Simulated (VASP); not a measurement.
Here is a VASP 6.6.1 calculation.

File INCAR:

```
SYSTEM = SrMgTa3Sb
PREC = Accurate
ENCUT = 600
EDIFF = 1E-6
ISMEAR = 0
SIGMA = 0.2
LREAL = .FALSE.
LASPH = .TRUE.
NELM = 120
ALGO = Normal
ISIF = 2
LWAVE = .FALSE.
LCHARG = .FALSE.
GGA = PE
NBANDS = 34
GGA_COMPAT = .FALSE.
```

KPOINTS

```
regular mesh
0
G
  3 3 4
  0 0 0
```

Contents of POSCAR:

```
SrMgTa3Sb
1.0
    5.6674905168     -0.0000000028      0.0000000000
   -2.8337452560      4.9081907647      0.0000000000
    0.0000000000      0.0000000000      4.9947164546
Sr Mg Ta Sb
1 1 3 1
Direct
    0.6666666667      0.3333333333      0.0000000000
    0.0000000000      0.0000000000      0.0000000000
    0.1653010725      0.3306021451      0.5000000000
    0.6693978549      0.8346989275      0.5000000000
    0.1653010725      0.8346989275      0.5000000000
    0.3333333333      0.6666666667      0.0000000000
```

Potentials or basis: VASP PAW PBE potentials, release 64 (Sr_sv, Mg, Ta_pv, Sb).

Launch:

```bash
$ cat potpaw_PBE.64/Sr_sv/POTCAR potpaw_PBE.64/Mg/POTCAR potpaw_PBE.64/Ta_pv/POTCAR potpaw_PBE.64/Sb/POTCAR > POTCAR
$ mpirun -np 1 vasp_std > vasp.out
```

(1) Predict the pressure.

(2) What does it give for the largest force?

Results:

(1) 0.4 GPa.

(2) 0.014 eV/Å.

Caveat: the k points lie up to 0.43 Å⁻¹ apart, too coarse for converged energies and pressures of a metal.

The PBE single point behind this (6 atoms in its input) needed 1.9 min (wall time) on one MPI rank of Intel Xeon (Emerald Rapids). The host was shared with other jobs, which can slow a run.
